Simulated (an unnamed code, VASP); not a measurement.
One calculation of SnS2, two programs

The input INCAR:

```
PREC     = Accurate       # precision mode
ENCUT    = 400            # plane-wave cutoff, eV
EDIFF    = 1E-6           # SCF threshold, eV
ISMEAR   = 0              # smearing method
SIGMA    = 0.04           # smearing width, eV
LREAL    = False          # projectors in reciprocal space
LASPH    = True           # aspherical terms in the spheres
NELM     = 120            # most SCF steps
ALGO     = Normal         # electronic algorithm
ISIF     = 2              # what is computed and relaxed
LWAVE    = False          # write WAVECAR
LCHARG   = True           # write CHGCAR
LDIPOL   = True         
IDIPOL   = 3            
DIPOL    = 0.5 0.5 0.419
GGA      = PE             # functional
IVDW     = 12             # dispersion correction
LELF     = True           # ELF
LVHAR    = True         
LVACPOTAV= True         
NBANDS   = 49             # bands
GGA_COMPAT= False        
NELMDL   = -8
```

Contents of KPOINTS:

```
regular mesh
0
Gamma
  6 6 1
```

POSCAR

```
SnS2
1.0
    0.0000000000      6.4112813964      0.0000000000
   -5.5523325600     -3.2056406982      0.0000000000
    0.0000000000      0.0000000000     21.1600000000
S Sn
6 3
Direct
    0.6666670000      0.6666670000      0.3497817752
    0.3308106812      1.0002780844      0.3497772505
    0.9972144219      0.3307614539      0.3497789801
    0.3323761179      0.3340966293      0.4889131777
    0.9989542981      0.6650733438      0.4889367763
    0.6633503299      0.9985266356      0.4889307136
    0.3315749706      0.6659242627      0.4188211962
   -0.0017547046     -0.0007769622      0.4197028879
    0.6649411453      0.3325842206      0.4193155443
```

Input for the unnamed code:

```yaml
crystal:
  lattice:
    - [0.0, 6.4112813964, 0.0]
    - [-5.55233256, -3.2056406982, 0.0]
    - [0.0, 0.0, 21.16]
  atoms:
    - { symbol: S, position: [0.666667, 0.666667, 0.3497817752] }
    - { symbol: S, position: [0.3308106812, 1.0002780844, 0.3497772505] }
    - { symbol: S, position: [0.9972144219, 0.3307614539, 0.3497789801] }
    - { symbol: Sn, position: [0.3315749706, 0.6659242627, 0.4188211962] }
    - { symbol: Sn, position: [-0.0017547046, -0.0007769622, 0.4197028879] }
    - { symbol: Sn, position: [0.6649411453, 0.3325842206, 0.4193155443] }
    - { symbol: S, position: [0.3323761179, 0.3340966293, 0.4889131777] }
    - { symbol: S, position: [0.9989542981, 0.6650733438, 0.4889367763] }
    - { symbol: S, position: [0.6633503299, 0.9985266356, 0.4889307136] }
basis:
  ecutwfc: 420
kpoints:
  mp_grid: { grid: [6, 6, 1] }
hamiltonian:
  xc: pbe
  dispersion: d3bj
  pseudopotentials: { kind: paw, paw: { folder: soft_1 } }
scf:
  occupations: { method: gaussian, width: 0.04 }
  n_extra_bands: 9
  max_iter: 160
output:
  forces: true
  eigenvalues: true
  write_density: true
  write_potential: true
  elf: true
  volumetric_format: npy
efield:
  axis: 3
  dipole_correction: true
```

Alike in both runs: task single point; functional PBE; dispersion D3(BJ); k mesh 6 × 6 × 1; occupations gaussian, width 0.04 eV; no spin polarisation.

```csv
,VASP,unnamed code
version,VASP 6.6.1,unnamed code
potentials or method,"VASP PAW PBE potentials, release 64 (S, Sn_d), cutoff 400 eV","scalar-relativistic, plane waves, PAW"
valence electrons in the cell,78,78
```

|  | VASP | unnamed code | unnamed code less VASP |
| --- | --- | --- | --- |
| gap on the k mesh at the Fermi level (eV) | 1.59 | 1.59 | 0.000 |
| least direct gap on the mesh (eV) | 1.82 | 1.82 | 0.000 |
| rms of the force components (eV/Å) | 0.020 | 0.019 | -0.0007 |

How long it took:

- unnamed code: 36 s of wall time on 4 threads of an Arm Neoverse V1, started by `dft run input.yaml --threads 4 --pin off --max-ram 12288MiB --backend cpu --events-out ev --progress --plain --runs-dir out`.

Each run was timed once on a host shared with other jobs, which can slow it. A run may also have computed things that aren't shown. The unnamed code was a development build. These times show the scale of the cost.
